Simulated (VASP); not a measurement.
Runs of VASP 6.6.1 on Ru. The structure is that of space group P6_3/mmc (No. 194), or close to it. The cells are those of the table. 

```tsv
level	potentials or basis	cell	k mesh	cutoff (eV)	grid for exact exchange (PRECFOCK)	share of exact exchange	second try	screening parameter	gap on the mesh (eV)	pressure (GPa)
r2SCAN	VASP PAW PBE potentials, release 64 (Ru_sv)	a = 2.702, b = 2.702, c = 4.268 Å, angles 90.0, 90.0, 120.0°, 2 atoms	11 × 11 × 6	620	-	-	-	-	none	(b)
B3LYP	VASP PAW PBE potentials, release 64 (Ru_sv)	a = 2.738, b = 2.738, c = 4.261 Å, angles 90.0, 90.0, 120.0°, 2 atoms	6 × 6 × 3	420	Normal	0.2	-	-	none	(a)
B3LYP	VASP PAW PBE potentials, release 64 (Ru_sv)	a = 2.706, b = 2.706, c = 4.282 Å, angles 90.0, 90.0, 120.0°, 2 atoms	6 × 6 × 3	420	Normal	0.2	-	-	none	5.0
PBEsol-based screened hybrid with 25 % exact exchange	VASP PAW PBE potentials, release 64 (Ru_pv)	a = 2.706, b = 2.706, c = 4.282 Å, angles 90.0, 90.0, 120.0°, 2 atoms	6 × 6 × 3	450	Normal	0.25	timeout	0.207 1/Å	none	-15.0
r2SCANh	VASP PAW PBE potentials, release 64 (Ru_sv)	a = 2.669, b = 2.669, c = 4.224 Å, angles 90.0, 90.0, 120.0°, 2 atoms	6 × 6 × 3	460	Normal	0.1	-	-	none	7.8
```

Alike in all rows: task single point; no spin polarisation; smearing fermi-dirac 0.05 eV.

**Question.** Fill in the values left out.

**Answer.** (a) -1.0; (b) 0.1.

Caveats: some runs use coarse meshes; the PAW data sets were made with another functional, which shifts forces and pressure a little.

A k mesh can miss the band edges, and the runs leave out spin-orbit coupling on Ru.

A gap of «none» marks levels without a gap at the run's occupations.

The runs don't all hold the same shells in valence.

Cost: 5 timed runs behind this (inputs of 2 atoms) took 72 s to 49 min of wall time each (median 10 min), on 1 to 8 MPI ranks of various AMD EPYC and Intel Xeon processors. For example: r2SCAN single point, 72 s on one MPI rank; B3LYP single point (2 runs), 10 to 18 min each on one MPI rank; r2SCANh single point, 49 min on one MPI rank. Launch command of the longest: `mpirun -np 1 vasp_std > vasp.out`. The times give a sense of scale, and aren't a controlled comparison. The hosts were shared, so the times are rough.
